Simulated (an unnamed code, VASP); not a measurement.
## Li3ZrN2: VASP beside the unnamed code

```xyz
6
Lattice="5.1402 0.0000 0.0000 -2.5701 4.4515 0.0000 0.0000 0.0000 2.9445" Properties=species:S:1:pos:R:3 pbc="T T T"
Li    2.5701    0.0000    1.4723
Li    1.2850    2.2258    1.4723
Li   -1.2850    2.2258    1.4723
Zr    0.0000    0.0000    0.0000
N     0.0000    2.9677    0.0000
N     2.5701    1.4838    0.0000
```

Change from the starting cell: species swapped into the NdB2Rh3 type (P6/mmm, No. 191).

Alike in both runs: task relaxation of cell and atoms; functional PBE; k mesh 6 × 6 × 6; occupations gaussian, width 0.1 eV; no spin polarisation.

|  | VASP | unnamed code |
| --- | --- | --- |
| version | VASP 6.6.1 | unnamed code |
| potentials or method | VASP PAW PBE potentials, release 64 (Li_sv, Zr_sv, N) | scalar-relativistic, plane waves, PAW |
| plane-wave cutoff (eV) | 600 | 420 |
| valence electrons in the cell | 31 | 31 |

```csv
,VASP,unnamed code,unnamed code less VASP
"gap on the k mesh at the Fermi level, each at its own relaxed structure (eV)",none,none,-
relaxed volume (Å³/atom),9.51,9.51,+0.002
relaxed length of the cell vector where the two differ most in proportion (Å),3.246,3.256,+0.0103
```

A gap of «none» marks a metal or a gap that the smearing closes.

Noted on VASP's run: the cutoff is under 1.25 times that of the potentials, so the pressure is a little rough; the volume moved by over 15 %.

Wall times: PBE cell relaxation in the unnamed code, 46 s on one thread of Intel Xeon at 2.5 GHz (Skylake/Cascade Lake). The hosts were shared, and the unnamed code was a development build.
